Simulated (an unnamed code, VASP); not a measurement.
## Two plane-wave programs on HfO2

```
CELL_PARAMETERS angstrom
5.11800 0.00000 0.00000
0.00000 5.18570 0.00000
-0.85866 0.00000 5.21387
ATOMIC_POSITIONS crystal
Hf 0.27670 0.04188 0.20813
Hf 0.72330 0.54188 0.29187
Hf 0.72330 0.95812 0.79187
Hf 0.27670 0.45812 0.70813
O 0.44655 0.75838 0.48027
O 0.55345 0.25838 0.01973
O 0.55345 0.24162 0.51973
O 0.44655 0.74162 0.98027
O 0.07264 0.33925 0.33895
O 0.92736 0.83925 0.16105
O 0.92736 0.66075 0.66105
O 0.07264 0.16075 0.83895
```

Alike in both runs: task electric field gradients; functional PBE; dispersion D4; k mesh 4 × 4 × 4; no spin polarisation.

|  | VASP | unnamed code |
| --- | --- | --- |
| version | VASP 6.6.1 | unnamed code |
| potentials or method | VASP PAW PBE potentials, release 64 (Hf_pv, O) | plane-wave PAW, scalar-relativistic |
| plane-wave cutoff (eV) | 520 | 420 |
| occupations | tetrahedron | tetrahedron-uncorrected |
| valence electrons in the cell | 88 | 152 |

|  | VASP | unnamed code | unnamed code less VASP |
| --- | --- | --- | --- |
| gap on the k mesh at the Fermi level (eV) | 4.02 | 4.06 | +0.041 |
| pressure (GPa) | -1.3 | 1.9 | +3.19 |
| traceless stress, the component that is largest in VASP (GPa) | 0.50 | 0.53 | +0.027 |
| rms of the force components (eV/Å) | 0.040 | 0.008 | -0.0319 |
| size of Vzz on the site where it differs most (V/Å²) | 105.5 | 126.9 | +21.38 |

Atom by atom the forces differ by 0.034 eV/Å (rms over components). VASP's potentials hold 88 valence electrons a cell and the unnamed code's 152, so a difference there can come from the potentials and not from the codes. The unnamed code's warnings: band table not solved further.

Neither program's run includes spin-orbit coupling.

Cost of the runs:

- unnamed code: 21 s of wall time on 1 thread of an Intel Xeon Platinum 8375C (Ice Lake), started by `dft run input.yaml --threads 1 --pin off --max-ram 3072MiB --backend cpu --events-out ev --progress --plain --runs-dir out`.

Each run was timed once on a shared host, so it is rough. A time includes anything else that the run computed. The unnamed code was a development build.
